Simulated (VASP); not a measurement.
A run of VASP 6.6.1:

The input INCAR:

```
PREC     = Accurate       # precision mode
ENCUT    = 400            # plane-wave cutoff, eV
EDIFF    = 1E-6           # SCF threshold, eV
ISMEAR   = -1             # smearing method
SIGMA    = 0.05           # smearing width, eV
LREAL    = F              # projectors in reciprocal space
LASPH    = T              # aspherical terms in the spheres
NELM     = 120            # most SCF steps
ALGO     = Normal         # electronic algorithm
ISIF     = 2              # what is computed and relaxed
LWAVE    = F              # write WAVECAR
LCHARG   = F              # write CHGCAR
GGA      = PS             # functional
NBANDS   = 28             # bands
GGA_COMPAT= F
```

The input KPOINTS:

```
regular mesh
0
Gamma
  4 4 2
```

Contents of POSCAR:

```
Pb2SeS
1.0
    2.9500000000      2.9500000000      0.0000000000
   -2.9500000000      2.9500000000      0.0000000000
    0.0000000000      0.0000000000      6.0750000000
S Se Pb
1 1 2
Direct
    0.4838650000      0.4811960000      0.0137290000
    0.9928510000      0.9985500000      0.4827970000
    0.9919680000      0.9774590000      0.0004140000
    0.4988510000      0.5061640000      0.4822520000
```

Potentials or basis: VASP PAW PBE potentials, release 64 (S, Se, Pb_d).

Command:

```sh
$ cat potpaw_PBE.64/S/POTCAR potpaw_PBE.64/Se/POTCAR potpaw_PBE.64/Pb_d/POTCAR > POTCAR
$ mpirun -np 1 vasp_std > vasp.out
```

Hardware: 1 thread of Intel Xeon 8481C (shared host).

How long does it take, and how much memory?

It took 13 s on 1 thread of Intel Xeon 8481C, on a shared host, peak memory 0.19 GiB. Counts: scf iterations 13, k points 20.
